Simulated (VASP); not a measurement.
Set up this calculation in VASP 6.6.1, as the native input.

```yaml
Task: single point
Functional: PBEsol
Potentials_or_basis: VASP PAW PBE potentials, release 64 (O, H, S)
Cutoff: 520 eV
k_mesh: 1 × 1 × 1
Occupations: fermi-dirac, width 0.05 eV
Spin: no spin polarisation
Dipole_correction: no
Further_INCAR_settings: LREAL = Auto; ALGO = Normal; EDIFF = 1e-06; NBANDS = 71
```

The structure of H20SO12 lies in POSCAR:

```
H20SO12
1.0
    7.2048320000      0.0000000000      0.0000000000
    0.0000000000      7.2048320000      0.0000000000
    0.0000000000      0.0000000000      7.2048320000
O H S
12 20 1
Direct
    0.1392815266      0.3446992241      0.4247010895
    0.5806797438      0.9718755413      0.4541119071
    0.8330104019      0.1521340123      0.6100905614
    0.8762313958      0.7291495485      0.4310024162
    0.9907101234      0.9086124423      0.8284856607
    0.6350737949      0.1267621507      0.1390594534
    0.4408569138      0.6030258582      0.8977586153
    0.9738048021      0.3293345355      0.0866085427
    0.7647090175      0.4603438359      0.8581879494
    0.1985056695      0.9926949025      0.4863263987
    0.2542321598      0.6655117010      0.2695135709
    0.4834672065      0.4564714347      0.3627981888
    0.1930232377      0.2105392603      0.4715307727
    0.0860117210      0.3363992387      0.2953434584
    0.6737839272      1.0470889536      0.5207616222
    0.6087164836      1.0248816350      0.3198547863
    0.9306115673      0.2142451066      0.5303801671
    0.8978557723      0.0605565820      0.6940203463
    0.8431980093      0.6097990904      0.4867427860
    0.7545630488      0.8021838677      0.4417174474
    1.0983739801      0.8979390498      0.7513568672
    0.9355526957      0.7875270374      0.8278610799
    0.5809712149      0.2513313288      0.1194059764
    0.7553125458      0.1594763070      0.0847486798
    0.3362882021      0.6684680503      0.8401445030
    0.3996762173      0.6191261642      1.0186913449
    0.8952186533      0.4107104787      0.0074533313
    0.9807307096      0.2129265471      0.0215549787
    0.6363090770      0.5216776741      0.8743992920
    0.7589767534      0.3502510537      0.7531889710
    0.1213213577      0.9435473305      0.3914733890
    0.3180226826      0.9691690243      0.4425224627
    0.3347614490      0.5767795835      0.4299475685
```

These files were run (other wordings do the same):

INCAR

```
ALGO = Normal ; EDIFF = 1E-6
ENCUT = 520 ; GGA = PS
GGA_COMPAT = False ; ISIF = 2
ISMEAR = -1 ; LASPH = True
LCHARG = False ; LREAL = Auto
LWAVE = False ; NBANDS = 71
NELM = 120 ; PREC = Accurate
SIGMA = 0.05
```

KPOINTS

```
k-points
0
Gamma
  1 1 1
```

Potentials or basis: VASP PAW PBE potentials, release 64 (O, H, S).

Launch:

```console
$ cat potpaw_PBE.64/O/POTCAR potpaw_PBE.64/H/POTCAR potpaw_PBE.64/S/POTCAR > POTCAR
$ mpirun -np 1 vasp_gam > vasp.out
```

Results of the run:

```yaml
Pressure: 0.9 GPa
Largest_force: 3.784 eV/Å
Band_gap_on_the_k_mesh: 3.34 eV
```

Caveat: the k points lie up to 0.87 Å⁻¹ apart; the atoms stand as in a frame of molecular dynamics; the PAW data sets were made with another functional, which shifts forces and pressure a little.

It took 63 s on 1 thread of Intel Xeon 8481C, with other jobs on the host, peak memory 0.4 GiB.
